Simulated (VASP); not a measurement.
The system is Ni.

```
Ni
1.0
     2.27759    0.00000    0.00000
     0.00000    2.27759    0.00000
     0.00000    0.00000    2.27759
Ni
1
Direct
  0.00000 0.00000 0.00000
```

This isn't the form of Ni at room conditions, which is fcc.

* Program: VASP 6.6.1
* Task: relaxation of cell and atoms
* Functional: r2SCAN
* Potentials or basis: VASP PAW PBE potentials, release 64 (Ni)
* Cutoff: 600 eV
* k mesh: 14 × 14 × 14
* Occupations: fermi-dirac, width 0.1 eV
* Spin: no spin polarisation

At the start: pressure 3.6 GPa; volume 11.81 Å³/atom.

Problem. How do energy, volume and symmetry change on relaxing?

Solution. Over 3 steps the energy falls by 2.6 meV/atom and the volume is 12.06 Å³/atom (+2.0 %); space group Pm-3m (No. 221, to 0.1 Å) before and after.

The path:
```csv
step,energy change (eV),largest force (eV/Å),pressure (GPa),volume (Å³)
1,0.0000,0.0000,3.56,11.81
2,-0.0008,0.0000,-2.55,12.27
3,-0.0026,0.0000,-0.03,12.06
```

Final structure:
```cif
data_structure
_symmetry_space_group_name_H-M 'P 1'
_symmetry_Int_Tables_number 1
_cell_length_a 2.2930
_cell_length_b 2.2930
_cell_length_c 2.2930
_cell_angle_alpha 90.000
_cell_angle_beta 90.000
_cell_angle_gamma 90.000
_cell_volume 12.06
loop_
_atom_site_label
_atom_site_type_symbol
_atom_site_fract_x
_atom_site_fract_y
_atom_site_fract_z
_atom_site_occupancy
Ni1 Ni 0.00000 0.00000 0.00000 1
```

Caveat: the PAW data sets were made with another functional, which shifts forces and pressure a little; the run has no spin polarisation.

Time and hardware: the r2SCAN cell relaxation behind this took 2.8 min of wall time on one MPI rank of Intel Xeon 8259CL. The command was `mpirun -np 1 vasp_std > vasp.out`. The host was shared with other jobs.
